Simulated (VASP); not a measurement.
# Ti6ZnO16 (a cell with a defect) in VASP: further runs

The runs below take Ti6ZnO16 (a cell with a defect) through single point, with LDA, PBE.

Program: VASP 6.6.1. These are calculated values, not measurements. Logs are shortened: lines on timing, memory, paths and dates and some standing lists are left out, and cuts for length are marked.

## Step 1: The cell of the first run

The cell holds a defect, 23 atoms: a = 6.567 Å, b = 6.567 Å, c = 5.927 Å, α = 90.00°, β = 90.00°, γ = 90.00°.

## Step 2: Single point, LDA

The input, INCAR:

```
ALGO = Normal
EDIFF = 1E-6
ENCUT = 520
GGA = CA
GGA_COMPAT = F
ISIF = 2
ISMEAR = -1
LASPH = T
LCHARG = F
LREAL = F
LWAVE = F
NBANDS = 107
NELECT = 184.0
NELM = 120
PREC = Accurate
SIGMA = 0.01
```

The input, KPOINTS:

```
Automatic mesh
0
Gamma
  1 1 1
  0.25 0.25 0.25
```

The input, POSCAR:

```
Ti6ZnO16
1.0
    4.6435389800      4.6435389800      0.0000000000
   -4.6435389800      4.6435389800      0.0000000000
    0.0000000000      0.0000000000      5.9273749100
Ti O Zn
6 16 1
Direct
    0.0615069800      0.4964614800     -0.0091878200
    0.4512657600      0.0152704900      0.0107841400
    0.0028663400      0.0067372700      0.2537206000
   -0.0305033900      0.5017132800      0.4750182000
    0.4871369400     -0.0532040100      0.5292080300
   -0.0324479700     -0.0031136700      0.7529798200
    0.1899813200      0.5113688500      0.2734055000
    0.6801100400      0.0505692900      0.2605411700
    0.0164246000      0.1924832600      0.0049013700
    0.5003515500      0.7512943900      0.0362416200
   -0.0157392600      0.8133039600      0.0133573600
    0.4331101300      0.2868265100     -0.0166455900
    0.2805869400     -0.0092968700      0.2849033200
    0.8199363100      0.4979632900      0.2237270000
    0.1966023500      0.5323899000      0.7379098900
    0.6876357400      0.0168428400      0.7824942800
   -0.0073537500      0.1954606600      0.5088305200
    0.5514795800      0.7004857900      0.5243318100
   -0.0358328100      0.8143187200      0.5012948500
    0.5997280900      0.2075295800      0.4131146700
    0.2779912800     -0.0211988000      0.7450647100
    0.8337689000      0.4855864700      0.7650453200
    0.5900696600      0.5103027700      0.9242798900
```

Potentials or basis: VASP PAW LDA potentials, release 64 (Ti_sv, O, Zn).

Started as:

```
> cat potpaw_LDA.64/Ti_sv/POTCAR potpaw_LDA.64/O/POTCAR potpaw_LDA.64/Zn/POTCAR > POTCAR
> mpirun -np 1 vasp_std > vasp.out
```

OUTCAR:

```text
EDIFF = 1E-6
   ENCUT = 520
   GGA = CA
   ISIF = 2
   ISMEAR = -1
   LASPH = T
   LREAL = F
   NELECT = 184.0
   NELM = 120
   PREC = Accurate

 ion  position               nearest neighbor table
   1  0.062  0.496  0.991-  15 1.76   7 1.88  22 2.01   9 2.02  14 2.10  11 2.15
   2  0.451  0.015  0.011-  10 1.77  12 1.79  21 1.96  13 1.98  16 2.06   8 2.12   5 2.90
   3  0.003  0.007  0.254-  13 1.84  11 1.91   9 1.92  19 1.95  17 1.96   8 2.14
   4  0.969  0.502  0.475-  14 1.78   7 1.88  22 1.94  17 2.03  19 2.06  15 2.17
   5  0.487  0.947  0.529-  18 1.67  21 1.89  20 1.99  13 2.00  16 2.05   8 2.15   2 2.90
   6  0.968  0.997  0.753-  16 1.85  19 1.91  17 1.95  11 1.96   9 2.00  21 2.04
   7  0.190  0.511  0.273-   1 1.88   4 1.88
   8  0.680  0.051  0.261-  20 1.47   2 2.12   3 2.14   5 2.15
   9  0.016  0.192  0.005-   3 1.92   6 2.00   1 2.02
  10  0.500  0.751  0.036-   2 1.77  23 1.81
  11  0.984  0.813  0.013-   3 1.91   6 1.96   1 2.15
  12  0.433  0.287  0.983-   2 1.79  23 1.83
  13  0.281  0.991  0.285-   3 1.84   2 1.98   5 2.00
  14  0.820  0.498  0.224-   4 1.78   1 2.10  23 2.33
  15  0.197  0.532  0.738-   1 1.76   4 2.17
  16  0.688  0.017  0.782-   6 1.85   5 2.05   2 2.06
  17  0.993  0.195  0.509-   6 1.95   3 1.96   4 2.03
  18  0.551  0.700  0.524-   5 1.67
  19  0.964  0.814  0.501-   6 1.91   3 1.95   4 2.06
  20  0.600  0.208  0.413-   8 1.47   5 1.99
  21  0.278  0.979  0.745-   5 1.89   2 1.96   6 2.04
  22  0.834  0.486  0.765-  23 1.87   4 1.94   1 2.01
  23  0.590  0.510  0.924-  10 1.81  12 1.83  22 1.87  14 2.33

  LATTYP: Found a simple tetragonal cell.
 ALAT       =     6.5669558029
 C/A-ratio  =     0.9026061828

  Lattice vectors:

 A1 = (   4.6435389800,   4.6435389800,   0.0000000000)
 A2 = (  -4.6435389800,   4.6435389800,   0.0000000000)
 A3 = (   0.0000000000,   0.0000000000,   5.9273749100)

Analysis of symmetry for initial positions (statically):
=====================================================================
 Subroutine PRICEL returns:
 Original cell was already a primitive cell.

 Routine SETGRP: Setting up the symmetry group for a
 simple tetragonal supercell.

 Subroutine GETGRP returns: Found  1 space group operations
 (whereof  1 operations were pure point group operations)
 out of a pool of 16 trial point group operations.

The static configuration has the point symmetry C_1 .

Analysis of symmetry for dynamics (positions and initial velocities):
=====================================================================
 Subroutine PRICEL returns:
 Original cell was already a primitive cell.

 Routine SETGRP: Setting up the symmetry group for a
 simple tetragonal supercell.

 Subroutine GETGRP returns: Found  1 space group operations
 (whereof  1 operations were pure point group operations)
 out of a pool of 16 trial point group operations.

The dynamic configuration has the point symmetry C_1 .

 Subroutine INISYM returns: Found  1 space group operations
 (whereof  1 operations are pure point group operations),
 and found     1 'primitive' translations

----------------------------------------------------------------------------------------

                                     Primitive cell

  volume of cell :     255.6175

  direct lattice vectors                    reciprocal lattice vectors
     4.643538980  4.643538980  0.000000000     0.107676495  0.107676495  0.000000000
    -4.643538980  4.643538980  0.000000000    -0.107676495  0.107676495  0.000000000
     0.000000000  0.000000000  5.927374910     0.000000000  0.000000000  0.168708748

  length of vectors
     6.566955803  6.566955803  5.927374910     0.152277559  0.152277559  0.168708748

  position of ions in fractional coordinates (direct lattice)
     0.061506980  0.496461480  0.990812180
     0.451265760  0.015270490  0.010784140
     0.002866340  0.006737270  0.253720600
     0.969496610  0.501713280  0.475018200
     0.487136940  0.946795990  0.529208030
     0.967552030  0.996886330  0.752979820
[... 15 lines left out ...]
     0.833768900  0.485586470  0.765045320
     0.590069660  0.510302770  0.924279890

  ion indices of the primitive-cell ions
   primitive index   ion index
                 1           1
                 2           2
                 3           3
                 4           4
                 5           5
                 6           6
[... 15 lines left out ...]
                22          22
                23          23

----------------------------------------------------------------------------------------

 KPOINTS: Automatic mesh

Automatic generation of k-mesh.
 Grid dimensions read from file:
 generate k-points for:    1    1    1

 Generating k-lattice:

  Cartesian coordinates                     Fractional coordinates (reciprocal lattice)
     0.107676495  0.107676495  0.000000000     1.000000000  0.000000000  0.000000000
    -0.107676495  0.107676495  0.000000000     0.000000000  1.000000000  0.000000000
     0.000000000  0.000000000  0.168708748     0.000000000  0.000000000  1.000000000

  Length of vectors
     0.152277559  0.152277559  0.168708748

  Shift w.r.t. Gamma in fractional coordinates (k-lattice)
     0.250000000  0.250000000  0.250000000

 Subroutine IBZKPT returns following result:
 ===========================================

 Found      4 irreducible k-points:

 Following reciprocal coordinates:
            Coordinates               Weight
  0.250000  0.250000  0.250000      2.000000
 -0.250000  0.250000  0.250000      2.000000
 -0.250000 -0.250000  0.250000      2.000000
  0.250000 -0.250000  0.250000      2.000000
   k-points           NKPTS =      4   k-points in BZ     NKDIM =      4   number of bands    NBANDS=    107
   number of dos      NEDOS =    301   number of ions     NIONS =     23
   total plane-waves  NPLWV = 120000
   dimension x,y,z NGX =    50 NGY =   50 NGZ =   48
   dimension x,y,z NGXF=   100 NGYF=  100 NGZF=   96
   ions per type =               6  16   1
   NGX,Y,Z   is equivalent  to a cutoff of  12.66, 12.66, 13.46 a.u.
   NGXF,Y,Z  is equivalent  to a cutoff of  25.32, 25.32, 26.93 a.u.
 SYSTEM =  unknown system
   PREC   = accura    normal or accurate (medium, high low for compatibility)
   ISTART =      0    job   : 0-new  1-cont  2-samecut
   ICHARG =      2    charge: 1-file 2-atom 10-const
   ISPIN  =      1    spin polarized calculation?
   LNONCOLLINEAR =      F non collinear calculations
   LSORBIT =      F    spin-orbit coupling
   LASPH  =      T    aspherical Exc in radial PAW
   ENCUT  =  520.0 eV  38.22 Ry    6.18 a.u.  12.21 12.21 11.02*2*pi/ulx,y,z
   NELM   =    120;   NELMIN=  2; NELMDL= -5     # of ELM steps
   EDIFF  = 0.1E-05   stopping-criterion for ELM
   LREAL  =      F    real-space projection
   EDIFFG = 0.1E-04   stopping-criterion for IOM
   NSW    =      0    number of steps for IOM
   IBRION =     -1    ionic relax: 0-MD 1-quasi-New 2-CG
   NFREE  =      0    steps in history (QN), initial steepest desc. (CG)
   ISIF   =      2    stress and relaxation
   ISYM   =      2    0-nonsym 1-usesym 2-fastsym
   POTIM  = 0.5000    time-step for ionic-motion
   TEBEG  =    0.0;   TEEND  =   0.0 temperature during run
   PSTRESS=    0.0 pullay stress
   NELECT =     184.0000    total number of electrons
   NUPDOWN=      -1.0000    fix difference up-down
   EMIN   =  10.00;   EMAX   =-10.00  energy-range for DOS
   EFERMI =   0.00;   METHOD = LEGACY
   ISMEAR =    -1;   SIGMA  =   0.01  broadening in eV -4-tet -1-fermi 0-gaus
   EFERMI_NEDOS =   21; number of points for ismear=-14 and -15
   IALGO  =     38    algorithm
   IMIX   =      4    mixing-type and parameters
     AMIX     =   0.40;   BMIX     =  1.00
     AMIX_MAG =   1.60;   BMIX_MAG =  1.00
  volume/ion in A,a.u.               =      11.11        75.00
  Fermi-wavevector in a.u.,A,eV,Ry     =   1.467182  2.772571 29.288204  2.152622
  Thomas-Fermi vector in A             =   2.582830
   LORBIT       =      0    0 simple, 1 ext, 2 COOP (PROOUT), +10 PAW based schemes
   GGA     = CA    functional components
   LHFCALC =     F    Hartree Fock is set to
   AEXX    =    0.0000 exact exchange contribution
   IVDW    =     0    specifies the selected vdW correction
   LEPSILON=     F    determine dielectric tensor
   LRPA    =     F    only Hartree local field effects (RPA)
 non-spin polarized calculation
  energy-cutoff  :      520.00
  volume of cell :      255.62
 maximum number of plane-waves:      6869
 NGX is ok and might be reduce to    50
   NGX = 25   NGY = 25   NGZ = 23

 number of electron     184.0000007 magnetization

 Free energy of the ion-electron system (eV)
  ---------------------------------------------------
  ext. energy  EPLUGINS =         0.00000000
  ---------------------------------------------------
  free energy    TOTEN  =      -183.33598521 eV

  energy without entropy =     -183.33598521  energy(sigma->0) =     -183.33598521

 E-fermi :   3.4702     XC(G=0): -11.5755

 val. band max:        3.2459183681   @ k =   0.2500  -0.2500   0.2500
 cond. band min:       5.0841808909   @ k =   0.2500  -0.2500   0.2500
 fundamental gap:      1.8382625228
 Fermi energy:         3.4701547626

 k-point     1 :       0.2500    0.2500    0.2500
  band No.  band energies     occupation
      1     -53.4096      2.00000
      2     -53.3794      2.00000
      3     -52.4923      2.00000
      4     -52.4077      2.00000
      5     -52.3331      2.00000
      6     -52.1726      2.00000
[... 96 lines left out ...]
    103       6.7578      0.00000
    104       6.8835      0.00000

 k-point     2 :      -0.2500    0.2500    0.2500
  band No.  band energies     occupation
      1     -53.4096      2.00000
      2     -53.3794      2.00000
      3     -52.4923      2.00000
      4     -52.4077      2.00000
      5     -52.3331      2.00000
      6     -52.1726      2.00000
[... 96 lines left out ...]
    103       6.7825      0.00000
    104       6.8813      0.00000

 k-point     3 :      -0.2500   -0.2500    0.2500
  band No.  band energies     occupation
      1     -53.4096      2.00000
      2     -53.3794      2.00000
      3     -52.4923      2.00000
      4     -52.4077      2.00000
      5     -52.3331      2.00000
      6     -52.1726      2.00000
[... 96 lines left out ...]
    103       6.7575      0.00000
    104       6.9092      0.00000

 k-point     4 :       0.2500   -0.2500    0.2500
  band No.  band energies     occupation
      1     -53.4096      2.00000
      2     -53.3794      2.00000
      3     -52.4923      2.00000
      4     -52.4077      2.00000
      5     -52.3331      2.00000
      6     -52.1726      2.00000
[... 96 lines left out ...]
    103       6.7809      0.00000
    104       6.8883      0.00000
 [bands above 104 left out]

------------------------ aborting loop because EDIFF is reached ----------------------------------------

  FORCE on cell =-STRESS in cart. coord.  units (eV):
  Direction    XX          YY          ZZ          XY          YZ          ZX
  --------------------------------------------------------------------------------------
  -------------------------------------------------------------------------------------
  Total       37.2217584     38.2109317     27.9352173     -0.4023115     -1.1549376     -0.8967013
  in kB      233.3011525    239.5011620    175.0943175     -2.5216362     -7.2389992     -5.6204074
  external PRESSURE =     215.9655440 kB  Pullay stress =       0.0000000 kB

 VOLUME and BASIS-vectors are now :
 -----------------------------------------------------------------------------
  energy-cutoff  :      520.00
  volume of cell :      255.62
      direct lattice vectors                 reciprocal lattice vectors
     4.643538980  4.643538980  0.000000000     0.107676495  0.107676495  0.000000000
    -4.643538980  4.643538980  0.000000000    -0.107676495  0.107676495  0.000000000
     0.000000000  0.000000000  5.927374910     0.000000000  0.000000000  0.168708748

 POSITION                                       TOTAL-FORCE (eV/Angst)
 -----------------------------------------------------------------------------------
     -2.01973      2.59095      5.87292        -0.122328     -0.117284      0.100074
      2.02456      2.16638      0.06392         0.033968     -0.062548      0.095249
     -0.01797      0.04459      1.50390         0.016923      0.085097      0.120861
      2.17217      6.83162      2.81561        -0.040423      0.148190      0.036429
     -2.13444      6.65852      3.13681        -0.183172      0.138239     -0.018021
     -0.13621      9.12195      4.46319        -0.055478      0.124775      0.023567
[... 15 lines left out ...]
      1.61680      6.12648      4.53471         0.013131      0.108150      0.122390
      0.37040      5.10962      5.47855        -0.007631      0.056871      0.113323
 -----------------------------------------------------------------------------------
    total drift:                                0.001010     -0.000897      0.002255

  FREE ENERGIE OF THE ION-ELECTRON SYSTEM (eV)
  ---------------------------------------------------
  free  energy   TOTEN  =      -183.3359852070 eV

  energy  without entropy=     -183.3359852070  energy(sigma->0) =     -183.33598521
```

It took 4.6 min on 1 thread of Intel Xeon 8481C, shared host; peak memory 0.31 GiB.

What came out:

```
Free energy   : -183.3360 eV
Largest force : 0.533 eV/Å
```

Forces in eV/Å, atoms in the order of the input:
```
Ti  -0.122 -0.117  0.100
Ti   0.034 -0.063  0.095
Ti   0.017  0.085  0.121
Ti  -0.040  0.148  0.036
Ti  -0.183  0.138 -0.018
Ti  -0.055  0.125  0.024
O   -0.349 -0.358 -0.180
O   -0.239 -0.061  0.163
O    0.041 -0.120 -0.039
O   -0.012  0.152 -0.183
O    0.020  0.138  0.012
O    0.221  0.137 -0.018
O    0.043  0.026 -0.146
O    0.257  0.149  0.011
O   -0.154 -0.261  0.115
O    0.056 -0.166 -0.120
O    0.105 -0.203 -0.143
O   -0.106  0.145  0.080
O   -0.069  0.032  0.023
O    0.455 -0.192 -0.201
O    0.077  0.100  0.031
O    0.013  0.108  0.122
Zn  -0.008  0.057  0.113
```

Caveat: the cell carries a net charge on a neutralising background, which shifts energy and pressure; the cell is charged against a uniform background, so pressure and absolute levels hang on convention.

## Step 3: Single point, PBE

The input, INCAR:

```
  ALGO = Normal
  EDIFF = 1E-6
  ENCUT = 520
  GGA = PE
  GGA_COMPAT = False
  ISIF = 2
  ISMEAR = -1
  LASPH = True
  LCHARG = True
  LELF = True
  LREAL = False
  LVHAR = True
  LWAVE = False
  NBANDS = 107
  NELECT = 184.0
  NELM = 120
  PREC = Accurate
  SIGMA = 0.01
```

KPOINTS is that of step 2.

The input, POSCAR:

```
Ti6ZnO16
1.0
    4.6435389800      4.6435389800      0.0000000000
   -4.6435389800      4.6435389800      0.0000000000
    0.0000000000      0.0000000000      5.9273749100
Ti O Zn
6 16 1
Direct
    0.0483015220      0.5068031108      0.0088855523
    0.4569655836      0.0133143062     -0.0069290370
    0.0091691919      0.0142665972      0.2583239669
   -0.0281493276      0.5058604030      0.5227545156
    0.4919253418     -0.0564848279      0.5164410969
   -0.0296001607     -0.0019055509      0.7563319459
    0.2104833198      0.5073721810      0.2514079205
    0.6784947889      0.0539734890      0.2631682699
    0.0119272176      0.1931551568      0.0003723402
    0.5208089154      0.7522995963      0.0173349926
   -0.0117833618      0.8154740417      0.0129451909
    0.4614612926      0.2833932278     -0.0254222151
    0.2857305615     -0.0059508492      0.2728590691
    0.8345301971      0.4963293105      0.2340595999
    0.1869515910      0.5252366806      0.7362852977
    0.6915128771      0.0075102201      0.7603802811
   -0.0010087134      0.1961962641      0.5097364425
    0.5357167261      0.6933460694      0.4788708396
   -0.0306725109      0.8147708066      0.4953945118
    0.5955304805      0.2181710985      0.4071104050
    0.2816283024     -0.0221307499      0.7345351131
    0.8153058511      0.4907663120      0.7593489645
    0.5407344508      0.5003645948      1.1612231560
```

Potentials or basis: VASP PAW PBE potentials, release 64 (Ti_sv, O, Zn).

Started as:

```
> cat potpaw_PBE.64/Ti_sv/POTCAR potpaw_PBE.64/O/POTCAR potpaw_PBE.64/Zn/POTCAR > POTCAR
> mpirun -np 1 vasp_std > vasp.out
```

Wall time 4.8 min (1 thread of Intel Xeon 8481C, shared host); peak memory 0.38 GiB.

The run converged. Its results:

* Free energy: -164.3080 eV
* Largest force: 0.817 eV/Å

Forces in eV/Å, atoms in the order of the input:
```
Ti  -0.054 -0.142  0.007
Ti  -0.016 -0.059  0.017
Ti  -0.014 -0.055  0.034
Ti   0.099  0.005  0.028
Ti  -0.124  0.075 -0.039
Ti   0.050  0.039 -0.013
O    0.052  0.029 -0.041
O    0.176 -0.012 -0.153
O   -0.075  0.093 -0.058
O    0.027  0.066 -0.090
O    0.031 -0.032  0.009
O    0.052  0.078 -0.086
O    0.066  0.047 -0.146
O    0.037  0.053  0.039
O    0.061  0.062 -0.057
O    0.014 -0.087 -0.120
O    0.008  0.045 -0.091
O    0.147 -0.180 -0.178
O    0.001  0.029  0.054
O   -0.263  0.109  0.084
O   -0.013  0.042 -0.052
O   -0.179 -0.078  0.048
Zn  -0.083 -0.128  0.803
```

Levels at points of the mesh, in eV from the Fermi level:
| k point | band 88 | band 89 | band 90 | band 91 | band 92 | band 93 | band 94 | band 95 | band 96 | band 97 |
| --- | --- | --- | --- | --- | --- | --- | --- | --- | --- | --- |
| (0.25, 0.25, 0.25) | -0.92 | -0.77 | -0.73 | -0.60 | -0.42 | 1.43 | 1.54 | 1.68 | 1.76 | 1.94 |

Caveat: the cell carries a net charge on a neutralising background, which shifts energy and pressure; the cell is charged against a uniform background, so pressure and absolute levels hang on convention.
